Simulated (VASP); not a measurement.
Here is a VASP 6.6.1 calculation.

INCAR

```
ALGO = Normal
EDIFF = 1E-6
ENCUT = 400
GGA = PE
GGA_COMPAT = False
ISIF = 2
ISMEAR = -1
LASPH = True
LCHARG = False
LREAL = Auto
LUSENCCL = False
LWAVE = False
NBANDS = 872
NELECT = 1552.0
NELM = 120
PREC = Accurate
SIGMA = 0.01
```

The input KPOINTS:

```
k-points
0
Gamma
  1 1 1
```

Contents of POSCAR:

```
Mo60S119
1.0
   15.6116446600      0.0000001400      0.0000000000
   -0.0000001500     16.2240970400      0.0000000000
    0.0000000000      0.0000000000     12.0827026900
Mo S
60 119
Direct
   -0.0009028496      0.2214377781      0.2507484524
    0.0990393416      0.0547900437      0.2508556304
   -0.0000426594      0.1111703163      0.7507172222
    0.0999163173      0.2778300681      0.7507528103
   -0.0004569613      0.5552482198      0.2508005103
    0.0970079125      0.3898039423      0.2498264732
[... 171 lines left out ...]
    0.8002460592      0.7774081267      0.1204010425
    0.8999985234      0.9438457398      0.1203637992
```

Potentials or basis: VASP PAW PBE potentials, release 64 (Mo_sv, S).

The run is started by

```console
$ cat potpaw_PBE.64/Mo_sv/POTCAR potpaw_PBE.64/S/POTCAR > POTCAR
$ mpirun -np 1 vasp_gam > vasp.out
```

Task: Predict the largest force.

Result: 2.081 eV/Å.

Caveat: the k points lie up to 0.52 Å⁻¹ apart; the cell carries a net charge on a neutralising background, which shifts energy and pressure.

Cost: the PBE single point behind this (179 atoms in its input) needed 9.3 min of wall time on one NVIDIA H100 GPU, with one MPI rank of AMD EPYC 7R13 (Zen 3). The host and GPU were shared with other jobs, which can slow a run.
